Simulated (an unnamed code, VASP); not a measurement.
## Si7C in VASP and in the unnamed code

```xyz
8
Lattice="0.0000 -2.5488 -2.5488 2.5662 5.1342 -2.5853 5.1453 -2.5775 2.5775" Properties=species:S:1:pos:R:3 pbc="T T T"
C     2.5643    0.0218   -2.5706
Si    2.4394   -2.5370   -0.0118
Si    5.1400   -0.0130    0.0130
Si    0.0996   -0.0232    0.0232
Si    6.6126   -1.4304   -1.1185
Si    1.4658   -1.0725   -1.4764
Si    3.5797    1.3002   -1.3002
Si    3.8089   -1.3598    1.3598
```

Alike in both runs: functional LDA; k mesh 10 × 10 × 6; occupations gaussian, width 0.1 eV; no spin polarisation.

The unnamed code relaxed the structure, and its values are those at the end. VASP's run is a single point on that final structure, the one shown.

```csv
,VASP,unnamed code
version,VASP 6.6.1,unnamed code
potentials or method,"VASP PAW LDA potentials, release 64 (C, Si)","scalar-relativistic, plane waves, PAW"
plane-wave cutoff (eV),600,420
valence electrons in the cell,32,32
```

The unnamed code gave:

- gap on the k mesh at the Fermi level (eV): none
- pressure (GPa): 0.0
- rms of the force components (eV/Å): 0.000

Question: Estimate VASP's values.

Answer: gap on the k mesh at the Fermi level (eV): none; pressure (GPa): 0.1; rms of the force components (eV/Å): 0.004.

The unnamed code warns that its potentials were made for another functional, while VASP's fit it. LDA's correlation is that of Perdew and Zunger in VASP and of Perdew and Wang (1992) in the unnamed code. A gap of «none» marks a metal or a gap that the smearing closes.

Cost of the runs:

- unnamed code: 53 s of wall time on 4 threads of an Intel Xeon Platinum 8488C (Sapphire Rapids), started by `dft run input.yaml --threads 4 --pin off --max-ram 12288MiB --backend cpu --events-out ev --progress --plain --runs-dir out`.

Each run was timed once on a host shared with other jobs, which can slow it. The unnamed code's time covers its whole relaxation, of 6 steps. The unnamed code was a development build.
